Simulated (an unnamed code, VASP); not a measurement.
**Two plane-wave programs on Ta**

INCAR

```
SYSTEM = Ta
  ALGO = Fast
  EDIFF = 1E-6
  ENCUT = 520
  GGA = PS
  ISIF = 2
  ISMEAR = 0
  LASPH = .TRUE.
  LCHARG = .TRUE.
  LELF = .TRUE.
  LREAL = .FALSE.
  LVHAR = .TRUE.
  LWAVE = .FALSE.
  NBANDS = 12
  NELM = 80
  PREC = Accurate
  SIGMA = 0.15
```

The input KPOINTS:

```
k-points
0
G
  20 20 20
  0 0 0
```

POSCAR

```
Ta
1.0
   -1.6409595000      1.6409595000      1.6512800000
    1.6409595000     -1.6409595000      1.6512800000
    1.6616005000      1.6616005000     -1.6512800000
Ta
1
Direct
    0.0000000000      0.0000000000      0.0000000000
```

Input for the unnamed code:

```yaml
crystal:
  lattice:
    - [-1.6409595, 1.6409595, 1.65128]
    - [1.6409595, -1.6409595, 1.65128]
    - [1.6616005, 1.6616005, -1.65128]
  atoms:
    - { symbol: Ta, position: [0.0, 0.0, 0.0] }
basis:
  ecutwfc: 420
kpoints:
  mp_grid: { grid: [20, 20, 20] }
hamiltonian:
  xc: pbesol
scf:
  occupations: { method: gaussian, width: 0.15 }
output:
  forces: true
  stress: true
  eigenvalues: true
```

Change from the starting cell: strain +0.0125 x Voigt [0, 0, 0, 0, 0, 1], atoms carried along.

Alike in both runs: task single point; functional PBEsol; k mesh 20 × 20 × 20; occupations gaussian, width 0.15 eV; no spin polarisation.

|  | VASP | unnamed code |
| --- | --- | --- |
| version | VASP 6.6.1 | unnamed code |
| potentials or method | VASP PAW PBE potentials, release 64 (Ta_pv) | scalar-relativistic, plane waves, PAW |
| plane-wave cutoff (eV) | 520 | 420 |
| valence electrons in the cell | 11 | 13 |

|  | VASP | unnamed code | unnamed code less VASP |
| --- | --- | --- | --- |
| gap on the k mesh at the Fermi level (eV) | none | none | - |
| pressure (GPa) | -3.6 | -3.8 | -0.15 |
| traceless stress, the component that is largest in VASP (GPa) | -0.96 | -0.96 | +0.001 |

VASP's potentials were made for PBE, not for PBEsol. A gap of «none» marks a metal or a gap that the smearing closes. With one functional, cell and mesh, what is left measures potentials, basis and numerics. VASP's potentials hold 11 valence electrons a cell and the unnamed code's 13, so a difference there can come from the potentials and not from the codes.

Neither program's run includes spin-orbit coupling.

How long it took:

|  | unnamed code | VASP |
| --- | --- | --- |
| wall time | 21 s | not given |
| run on | 1 thread | 1 core |
| processor | Intel Xeon at 2.5 GHz (Skylake/Cascade Lake) | Intel Xeon 6975P-C (Granite Rapids) |
| launch command | `dft run input.yaml --threads 1 --pin off --max-ram 2560MiB --backend cpu --events-out ev --progress --plain --runs-dir out` | `mpirun -np 1 vasp_std > vasp.out` |

Each run was timed once on a shared host, so it is rough. A run may also have computed things that aren't shown. The unnamed code was a development build.
